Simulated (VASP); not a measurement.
TaN, 4 atoms in the cell. The structure is cubic, space group F-43m (No. 216). Conventional cell: a = 4.733 Å, b = 4.733 Å, c = 4.733 Å, α = 90.00°, β = 90.00°, γ = 90.00°. Within 2.7 Å of Ta (site symmetry -43m) lie 4 N at 2.05 Å. N (site symmetry -43m) has 4 Ta at 2.05 Å within 2.7 Å. 

| Property | Result |
| --- | --- |
| Program | VASP 6.6.1 |
| Task | single point |
| Functional | r2SCAN |
| Potentials or basis | VASP PAW PBE potentials, release 64 (Ta_pv, N) |
| Cutoff | 660 eV |
| k mesh | 12 × 12 × 6 |
| Occupations | gaussian, width 0.05 eV |
| Spin | collinear spin |
| Starting moments | [2.0, -2.0, 0.0, 0.0] μB |
| Dipole correction | no |
| Further INCAR settings | ALGO = Normal; EDIFF = 1e-06; NBANDS = 28 |

Potentials or basis: VASP PAW PBE potentials, release 64 (Ta_pv, N).

Command:

```bash
$ cat potpaw_PBE.64/Ta_pv/POTCAR potpaw_PBE.64/N/POTCAR > POTCAR
$ cp INCAR.step1 INCAR
$ mpirun -np 1 vasp_std > vasp.out
$ cp INCAR.step2 INCAR
$ mpirun -np 1 vasp_std > vasp.out
```

Hardware: 1 thread of Oxide Virtual Turin-like Processor, on a shared host.

Q: How long does it take, and how much memory?

A: Run time: 44 min on 1 thread of Oxide Virtual Turin-like Processor (shared host), peak memory 0.54 GiB. Counts: k points 100.
